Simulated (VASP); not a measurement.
Input of a VASP 6.6.1 run:

POSCAR

```
I
1.0
    3.8700618714     -2.3126027455      0.0000000000
    3.8700618714      2.3126027455      0.0000000000
    0.0000000000      0.0000000000      9.8887364343
I
4
Direct
    0.8457316503      0.1542683497      0.1200270611
    0.6542683497      0.3457316503      0.6200270611
    0.1542683497      0.8457316503      0.8799729389
    0.3457316503      0.6542683497      0.3799729389
```

Contents of INCAR.step1:

```
SYSTEM = I
PREC = Accurate ; ENCUT = 550
ISMEAR = 1 ; SIGMA = 0.1
LREAL = .False. ; LASPH = .True.
NELM = 120 ; NBANDS = 22
GGA = PE ; ALGO = Normal
EDIFF = 1E-5 ; LWAVE = .True.
LCHARG = .False. ; GGA_COMPAT = .False.
```

The input INCAR.step2:

```
SYSTEM = I
PREC = Accurate ; ENCUT = 550
EDIFF = 1E-6 ; ISMEAR = 1
SIGMA = 0.1 ; LREAL = .False.
LASPH = .True. ; NELM = 120
ALGO = Normal ; ISIF = 2
LWAVE = .False. ; LCHARG = .False.
METAGGA = R2SCAN ; LMIXTAU = .True.
NBANDS = 22 ; ISTART = 1
GGA_COMPAT = .False.
```

File KPOINTS:

```
Automatic mesh
0
Gamma
  8 8 4
  0 0 0
```

Potentials or basis: VASP PAW PBE potentials, release 64 (I).

The run is started by

```bash
$ cat potpaw_PBE.64/I/POTCAR > POTCAR
$ cp INCAR.step1 INCAR
$ mpirun -np 1 vasp_std > vasp.out
$ cp INCAR.step2 INCAR
$ mpirun -np 1 vasp_std > vasp.out
```

(1) Estimate the band gap on the k mesh.

(2) Predict the pressure.

Answers

(1) 1.21 eV (least direct gap 1.28 eV).

(2) -0.1 GPa.

Caveat: the PAW data sets were made with another functional, which shifts forces and pressure a little; spin-orbit coupling is left out, which moves the levels of the heavy elements.

The r2SCAN single point behind this (4 atoms in its input) took 23 min (wall time) on one MPI rank of Intel Xeon 8259CL. The host was shared with other jobs.
